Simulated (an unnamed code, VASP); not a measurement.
## Two plane-wave programs on HfO2

Contents of POSCAR:

```
HfO2
1.0
    0.0000000000      2.5575000000      2.5575000000
    2.5575000000      0.0000000000      2.5575000000
    2.5575000000      2.5575000000      0.0000000000
Hf O
1 2
Direct
    0.0000000000      0.0000000000      0.0000000000
    0.1180351906      0.2939882698      0.2060117302
    0.7500000000      0.7500000000      0.7500000000
```

INCAR.step1

```
SYSTEM = HfO2
PREC = Accurate
ENCUT = 520
ISMEAR = 0
SIGMA = 0.05
LREAL = .FALSE.
LASPH = .TRUE.
NELM = 100
NBANDS = 18
GGA = PE
ALGO = Normal
EDIFF = 1E-4
LWAVE = .TRUE.
LCHARG = .FALSE.
```

Contents of INCAR.step2:

```
SYSTEM = HfO2
PREC = Accurate
ENCUT = 520
EDIFF = 1E-7
ISMEAR = 0
SIGMA = 0.05
LREAL = .FALSE.
LASPH = .TRUE.
NELM = 100
ALGO = Normal
ISIF = 2
LWAVE = .FALSE.
LCHARG = .TRUE.
METAGGA = R2SCAN
LMIXTAU = .TRUE.
LELF = .TRUE.
LVHAR = .TRUE.
NBANDS = 18
ISTART = 1
```

The input KPOINTS:

```
regular mesh
0
G
  8 8 8
  0 0 0
```

Input for the unnamed code:

```yaml
crystal:
  lattice:
    - [0.0, 2.5575, 2.5575]
    - [2.5575, 0.0, 2.5575]
    - [2.5575, 2.5575, 0.0]
  atoms:
    - { symbol: Hf, position: [0.0, 0.0, 0.0] }
    - { symbol: O, position: [0.1180351906, 0.2939882698, 0.2060117302] }
    - { symbol: O, position: [0.75, 0.75, 0.75] }
basis:
  ecutwfc: 500
kpoints:
  mp_grid: { grid: [8, 8, 8] }
hamiltonian:
  xc: r2scan
scf:
  occupations: { method: gaussian, width: 0.05 }
output:
  forces: true
  stress: true
  eigenvalues: true
```

Alike in both runs: task single point; functional r2SCAN; k mesh 8 × 8 × 8; occupations gaussian, width 0.05 eV; no spin polarisation.

|  | VASP | unnamed code |
| --- | --- | --- |
| version | VASP 6.6.1 | unnamed code |
| potentials or method | VASP PAW PBE potentials, release 64 (Hf_pv, O) | scalar-relativistic, plane waves, PAW |
| plane-wave cutoff (eV) | 520 | 500 |
| valence electrons in the cell | 22 | 38 |

The unnamed code gave:

- gap on the k mesh at the Fermi level (eV): 3.91
- least direct gap on the mesh (eV): 3.91
- pressure (GPa): 12.0
- traceless stress, the component that is largest in VASP (GPa): 17.94
- rms of the force components (eV/Å): 3.062

Task: Estimate VASP's values.

Result: gap on the k mesh at the Fermi level (eV): 3.90; least direct gap on the mesh (eV): 3.90; pressure (GPa): 8.8; traceless stress, the component that is largest in VASP (GPa): 16.89; rms of the force components (eV/Å): 3.037.

VASP's potentials were made for PBE, not for r2SCAN. Atom by atom the forces differ by 0.028 eV/Å (rms over components). VASP's potentials hold 22 valence electrons a cell and the unnamed code's 38, so a difference there can come from the potentials and not from the codes.

Neither program's run includes spin-orbit coupling.

Run times:

|  | unnamed code | VASP |
| --- | --- | --- |
| wall time | 74 s | not given |
| run on | 1 thread | 1 core |
| processor | Intel Xeon at 2.5 GHz (Skylake/Cascade Lake) | Intel Xeon Platinum 8488C (Sapphire Rapids) |
| launch command | `dft run input.yaml --threads 1 --pin off --max-ram 2560MiB --backend cpu --events-out ev --progress --plain --runs-dir out` | `mpirun -np 1 vasp_std > vasp.out` |

Each run was timed once on a shared host, so it is rough. A time includes anything else that the run computed. The unnamed code was a development build.
